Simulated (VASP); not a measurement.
# P (P6/mmm) in VASP: a series of runs, part 2 of 2

VASP 6.6.1.

## 4. Single point, PBEsol (13.26 Å³/atom)

This run uses another cell than the first one, of 13.26 Å³/atom.

Input file INCAR:

```
SYSTEM = P
ALGO     = Normal         ! electronic algorithm
EDIFF    = 1E-6           ! SCF threshold, eV
ENCUT    = 520            ! plane-wave cutoff, eV
GGA      = PS             ! functional
ISIF     = 2              ! what is computed and relaxed
ISMEAR   = -1             ! smearing method
LASPH    = .True.         ! aspherical terms in the spheres
LCHARG   = .False.        ! write CHGCAR
LREAL    = .False.        ! projectors in reciprocal space
LWAVE    = .False.        ! write WAVECAR
NBANDS   = 14             ! bands
NELM     = 80             ! most SCF steps
PREC     = Accurate       ! precision mode
SIGMA    = 0.1            ! smearing width, eV
```

Input file KPOINTS:

```
k-points
0
Gamma
  9 9 14
  0 0 0
```

Input file POSCAR:

```
P
1.0
    4.3273201281      0.0000000000      0.0000000000
   -2.1636600641      3.7475691613      0.0000000000
    0.0000000000      0.0000000000      2.4524140298
P
3
Direct
    0.0000000000      0.0000000000      0.0000000000
    0.3333333333      0.6666666667      0.5000000000
    0.6666666667      0.3333333333      0.5000000000
```

Potentials or basis: VASP PAW PBE potentials, release 64 (P).

Run with:

```console
$ cat potpaw_PBE.64/P/POTCAR > POTCAR
$ mpirun -np 1 vasp_std > vasp.out
```

OUTCAR:

```text
SYSTEM = P
   EDIFF = 1E-6
   ENCUT = 520
   GGA = PS
   ISIF = 2
   ISMEAR = -1
   LASPH = .True.
   LREAL = .False.
   NELM = 80
   PREC = Accurate

 ion  position               nearest neighbor table
   1  0.000  0.000  0.000-   2 2.78   3 2.78   2 2.78   3 2.78   3 2.78   3 2.78   2 2.78   2 2.78
                             3 2.78   3 2.78   2 2.78   2 2.78
   2  0.333  0.667  0.500-   3 2.50   3 2.50   3 2.50   1 2.78   1 2.78   1 2.78   1 2.78   1 2.78
                             1 2.78
   3  0.667  0.333  0.500-   2 2.50   2 2.50   2 2.50   1 2.78   1 2.78   1 2.78   1 2.78   1 2.78
                             1 2.78

  LATTYP: Found a hexagonal cell.
 ALAT       =     4.3273201281
 C/A-ratio  =     0.5667281267

  Lattice vectors:

 A1 = (   4.3273201281,   0.0000000000,   0.0000000000)
 A2 = (  -2.1636600641,   3.7475691613,   0.0000000000)
 A3 = (   0.0000000000,   0.0000000000,   2.4524140298)

Analysis of symmetry for initial positions (statically):
=====================================================================
 Subroutine PRICEL returns:
 Original cell was already a primitive cell.

 Routine SETGRP: Setting up the symmetry group for a
 hexagonal supercell.

 Subroutine GETGRP returns: Found 24 space group operations
[... 186 lines left out ...]
     12      20.2158      0.00000
     13      20.2747      0.00000
     14      22.5639      0.00000
[... 377 lines left out ...]
      1      -2.8897      2.00000
      2      -2.8897      2.00000
      3      -2.7821      2.00000
      4       6.8174      2.00000
      5       7.1619      2.00000
      6       7.1619      2.00000
      7      14.1591      0.00000
      8      14.1591      0.00000
      9      14.9868      0.00000
     10      16.1538      0.00000
     11      16.4228      0.00000
     12      16.4228      0.00000
     13      18.7113      0.00000
     14      18.8575      0.00000

 [... further k-points ...]

------------------------ aborting loop because EDIFF is reached ----------------------------------------

  FORCE on cell =-STRESS in cart. coord.  units (eV):
  Direction    XX          YY          ZZ          XY          YZ          ZX
  --------------------------------------------------------------------------------------
  -------------------------------------------------------------------------------------
  Total        1.0656511      1.0656511      1.5493118     -0.0000000      0.0000000      0.0000000
  in kB       42.9302221     42.9302221     62.4147070     -0.0000000      0.0000000      0.0000000
  external PRESSURE =      49.4250504 kB  Pullay stress =       0.0000000 kB

 VOLUME and BASIS-vectors are now :
 -----------------------------------------------------------------------------
  energy-cutoff  :      520.00
  volume of cell :       39.77
      direct lattice vectors                 reciprocal lattice vectors
     4.327320128  0.000000000  0.000000000     0.231089906  0.133419819  0.000000000
    -2.163660064  3.747569161  0.000000000     0.000000000  0.266839638  0.000000000
     0.000000000  0.000000000  2.452414030     0.000000000  0.000000000  0.407761490

 POSITION                                       TOTAL-FORCE (eV/Angst)
 -----------------------------------------------------------------------------------
      0.00000      0.00000      0.00000         0.000000      0.000000      0.000000
     -0.00000      2.49838      1.22621         0.000000     -0.000000      0.000000
      2.16366      1.24919      1.22621        -0.000000      0.000000      0.000000
 -----------------------------------------------------------------------------------
    total drift:                               -0.000000      0.000000      0.000000

  FREE ENERGIE OF THE ION-ELECTRON SYSTEM (eV)
  ---------------------------------------------------
  free  energy   TOTEN  =       -15.6217406873 eV

  energy  without entropy=      -15.5707080015  energy(sigma->0) =      -15.59622434
```

OSZICAR:

```text
N       E                     dE             d eps       ncg     rms          rms(c)
DAV:   1     0.313588431218E+02    0.31359E+02   -0.62441E+03  2688   0.892E+02
DAV:   2    -0.138511767002E+02   -0.45210E+02   -0.41943E+02  3502   0.145E+02
DAV:   3    -0.156460191815E+02   -0.17948E+01   -0.17558E+01  3566   0.263E+01
DAV:   4    -0.156588959418E+02   -0.12877E-01   -0.12871E-01  3164   0.272E+00
DAV:   5    -0.156589971942E+02   -0.10125E-03   -0.10125E-03  3646   0.219E-01    0.824E+00
DAV:   6    -0.156332929218E+02    0.25704E-01   -0.12125E-02  3156   0.616E-01    0.478E+00
DAV:   7    -0.156217588893E+02    0.11534E-01   -0.21180E-02  3186   0.810E-01    0.171E-01
DAV:   8    -0.156217463108E+02    0.12578E-04   -0.48870E-04  3350   0.151E-01    0.783E-02
DAV:   9    -0.156217401744E+02    0.61365E-05   -0.28636E-05  3356   0.321E-02    0.103E-02
DAV:  10    -0.156217406873E+02   -0.51294E-06   -0.71210E-07  2370   0.625E-03
   1 F= -.15621741E+02 E0= -.15596224E+02  d E =-.510327E-01
```

Wall time 16 s (1 thread of Intel Xeon 8481C, shared host); peak memory 0.17 GiB.

Results:

```
Free energy            : -15.6217 eV
Pressure               : 4.9 GPa
Band gap on the k mesh : zero (an odd number of electrons rules out a gap without spin polarisation)
```

Caveat: the cell stands under pressure; the PAW data sets were made with another functional, which shifts forces and pressure a little; an odd number of electrons without spin polarisation forces a metal; a magnetic or distorted state may lie lower.

## 5. Single point, PBEsol (15.47 Å³/atom)

This run uses another cell than the first one, of 15.47 Å³/atom.

Input file INCAR:

```
SYSTEM = P
  PREC = Accurate
  ENCUT = 520
  EDIFF = 1E-7
  ISMEAR = -1
  SIGMA = 0.1
  LREAL = .FALSE.
  LASPH = .TRUE.
  NELM = 100
  ALGO = Normal
  ISIF = 2
  LWAVE = .FALSE.
  LCHARG = .TRUE.
  GGA = PS
  LELF = .TRUE.
  LVHAR = .TRUE.
  NBANDS = 14
```

Input file KPOINTS:

```
regular mesh
0
G
  9 9 14
  0 0 0
```

Input file POSCAR:

```
P
1.0
    4.5554850039      0.0000000000      0.0000000000
   -2.2777425020      3.9451657399      0.0000000000
    0.0000000000      0.0000000000      2.5817214824
P
3
Direct
    0.0000000000      0.0000000000      0.0000000000
    0.3333333333      0.6666666667      0.5000000000
    0.6666666667      0.3333333333      0.5000000000
```

Run with:

```console
$ cat potpaw_PBE.64/P/POTCAR > POTCAR
$ mpirun -np 1 vasp_std > vasp.out
```

Wall time 56 s (1 thread of AMD EPYC 7R13 (Zen 3), shared host); peak memory 0.15 GiB.

Results (log left out):

* Free energy: -15.4848 eV
* Pressure: -9.7 GPa
* Band gap on the k mesh: zero (an odd number of electrons rules out a gap without spin polarisation)

Stress tensor (GPa, compression positive):
```
 -9.22   0.00   0.00
  0.00  -9.22   0.00
  0.00   0.00 -10.68
```

Levels at points of the mesh, in eV from the Fermi level:
```csv
k point,band 5,band 6,band 7,band 8,band 9,band 10,band 11,band 12
"(0.00, 0.00, 0.00)",-5.43,-5.16,-5.16,3.43,5.80,5.80,6.92,7.48
"(0.00, 0.00, 0.50)",-3.49,-3.07,-2.43,-2.43,-0.59,-0.59,0.16,0.16
```

Caveat: the cell stands under tension; the PAW data sets were made with another functional, which shifts forces and pressure a little; an odd number of electrons without spin polarisation forces a metal; a magnetic or distorted state may lie lower.

## 6. The runs side by side

```csv
cell,gap on the mesh (eV),pressure (GPa)
"a = 4.387, b = 4.387, c = 2.486 Å, angles 90.0, 90.0, 120.0°, 3 atoms",none,0.1
"a = 4.501, b = 4.501, c = 2.551 Å, angles 90.0, 90.0, 120.0°, 3 atoms",none,-7.1
"a = 4.327, b = 4.327, c = 2.452 Å, angles 90.0, 90.0, 120.0°, 3 atoms",none,4.9
"a = 4.555, b = 4.555, c = 2.582 Å, angles 90.0, 90.0, 120.0°, 3 atoms",none,-9.7
```

Alike in all rows: task single point; level PBEsol; potentials or basis VASP PAW PBE potentials, release 64 (P); no spin polarisation; k mesh 9 × 9 × 14; cutoff (eV) 520; smearing fermi-dirac 0.1 eV.

Caveats: the PAW data sets were made with another functional, which shifts forces and pressure a little; an odd number of electrons without spin polarisation forces a metal; a magnetic or distorted state may lie lower; the cell stands under tension (at least some runs); the cell stands under pressure (at least some runs).

Total energies depend on the potentials used, so only differences within one code and one set of settings carry meaning.
